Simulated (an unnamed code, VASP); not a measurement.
One calculation of Sc5S, two programs

```
CELL_PARAMETERS angstrom
1.69817 -2.94132 0.00000
-5.09452 -2.94132 0.00000
0.00000 0.00000 -13.76118
ATOMIC_POSITIONS crystal
Sc 0.50000 0.83333 0.12498
Sc 0.00000 0.33333 0.12498
Sc 0.50000 0.83333 0.87502
Sc 0.00000 0.33333 0.87502
Sc 0.50000 0.50000 0.68496
Sc 0.00000 0.00000 0.68496
Sc 0.50000 0.83333 0.50000
Sc 0.00000 0.33333 0.50000
Sc 0.50000 0.50000 0.31504
Sc 0.00000 0.00000 0.31504
S 0.00000 0.00000 0.00000
S 0.50000 0.50000 0.00000
```

Alike in both runs: task single point; functional PBE; k mesh 6 × 4 × 2; occupations gaussian, width 0.2 eV; no spin polarisation.

|  | VASP | unnamed code |
| --- | --- | --- |
| version | VASP 6.6.1 | unnamed code |
| potentials or method | VASP PAW PBE potentials, release 64 (Sc_sv, S) | scalar-relativistic, plane waves, PAW |
| plane-wave cutoff (eV) | 520 | 420 |
| valence electrons in the cell | 122 | 122 |

The unnamed code gave:

```
gap on the k mesh at the Fermi level (eV)                     : none
pressure (GPa)                                                : 0.0
traceless stress, the component that is largest in VASP (GPa) : 0.10
rms of the force components (eV/Å)                            : 0.007
```

Task: Estimate VASP's values.

Result: gap on the k mesh at the Fermi level (eV): none; pressure (GPa): 0.1; traceless stress, the component that is largest in VASP (GPa): 0.14; rms of the force components (eV/Å): 0.012.

Atom by atom the forces differ by 0.009 eV/Å (rms over components). A gap of «none» marks a metal or a gap that the smearing closes.

Time and hardware:

- unnamed code: 26 s of wall time on 1 thread of an Intel Xeon Platinum 8488C (Sapphire Rapids), started by `dft run input.yaml --threads 1 --pin off --max-ram 2560MiB --backend cpu --events-out ev --progress --plain --runs-dir out`.

Each run was timed once on a host shared with other jobs, which can slow it. A time includes anything else that the run computed. The unnamed code was a development build.
